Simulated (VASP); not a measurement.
Set up this calculation in VASP 6.6.1, as the native input.

* Task: single point
* Functional: BLYP
* Potentials or basis: VASP PAW PBE potentials, release 64 (Cr_pv)
* Cutoff: 520 eV
* k mesh: 11 × 11 × 11
* Occupations: fermi-dirac, width 0.1 eV
* Spin: no spin polarisation
* Dipole correction: no
* Further INCAR settings: ALGO = Normal; EDIFF = 1e-06; NBANDS = 19

The structure of Cr lies in POSCAR:

```
Cr
1.0
    0.0000000000      2.5885396673      2.5885396673
    2.5885396673      0.0000000000      2.5885396673
    2.5885396673      2.5885396673      0.0000000000
Cr
2
Direct
    0.1250000000      0.1250000000      0.1250000000
    0.8750000000      0.8750000000      0.8750000000
```

The input as run:

INCAR

```
SYSTEM = Cr
  PREC = Accurate
  ENCUT = 520
  EDIFF = 1E-6
  ISMEAR = -1
  SIGMA = 0.1
  LREAL = .FALSE.
  LASPH = .TRUE.
  NELM = 80
  ALGO = Normal
  ISIF = 2
  LWAVE = .FALSE.
  LCHARG = .FALSE.
  GGA = B5
  ALDAX = 1.0
  AGGAX = 1.0
  AGGAC = 1.0
  ALDAC = 0.0
  NBANDS = 19
```

KPOINTS

```
regular mesh
0
G
  11 11 11
  0 0 0
```

Potentials or basis: VASP PAW PBE potentials, release 64 (Cr_pv).

The run is started by

```bash
$ cat potpaw_PBE.64/Cr_pv/POTCAR > POTCAR
$ mpirun -np 1 vasp_std > vasp.out
```

It gave:

```yaml
Pressure: 0.2 GPa
Band_gap_on_the_k_mesh: zero (band 12 reaches 6.59 eV, above the bottom of band 13 at 6.07 eV)
```

Caveat: the PAW data sets were made with another functional, which shifts forces and pressure a little; the run has no spin polarisation.

It took 19 s on 1 thread of Intel(R) Xeon(R) 6975P-C (Granite Rapids), on a shared host, peak memory 0.16 GiB.
